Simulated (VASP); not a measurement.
Write the native input for VASP 6.6.1 that does the following.

- Task: electric field gradients
- Functional: PBE
- Potentials or basis: VASP PAW PBE potentials, release 64 (Bi_d)
- Cutoff: 520 eV
- k mesh: 11 × 11 × 11
- Occupations: fermi-dirac, width 0.03 eV
- Spin: no spin polarisation
- Dipole correction: no
- Further INCAR settings: ALGO = Normal; EDIFF = 1e-08; NBANDS = 22

The structure of Bi lies in POSCAR:

```
Bi
1.0
    2.2729996784      1.3123169762      3.9540000000
   -2.2729996784      1.3123169762      3.9540000000
    0.0000000000     -2.6246339523      3.9540000000
Bi
2
Direct
    0.2440063379      0.2440063379      0.2440063379
    0.7661100000      0.7661100000      0.7661100000
```

This cell differs from its parent crystal: atom 1 (Bi) moved by [0.0, 0.0, 0.12] A.

One way to write it, as run:

INCAR

```
SYSTEM = Bi
PREC = Accurate
ENCUT = 520
EDIFF = 1E-8
ISMEAR = -1
SIGMA = 0.03
LREAL = .False.
LASPH = .True.
NELM = 80
ALGO = Normal
ISIF = 2
LWAVE = .False.
LCHARG = .False.
GGA = PE
LEFG = .True.
NBANDS = 22
```

KPOINTS

```
Automatic mesh
0
Gamma
  11 11 11
  0 0 0
```

Potentials or basis: VASP PAW PBE potentials, release 64 (Bi_d).

The run is started by

```console
$ cat potpaw_PBE.64/Bi_d/POTCAR > POTCAR
$ mpirun -np 1 vasp_std > vasp.out
```

Results of the run:

The pressure is 0.6 GPa, the largest force is 0.246 eV/Å and the band gap on the k mesh is zero (bands 15 and 16 overlap by 0.13 eV). The largest electric field gradient by atom is Bi +6.9 V/Å².

Caveat: the cell differs from its parent crystal (atom 1 (Bi) moved by [0.0, 0.0, 0.12] A); without QUAD_EFG the Cq values of the log hold for a quadrupole moment of 1 mb, not for the nuclei; spin-orbit coupling is left out, which moves the levels of the heavy elements.

It took 77 s on 1 thread of Intel(R) Xeon(R) 6975P-C (Granite Rapids), on a shared host, peak memory 0.31 GiB.
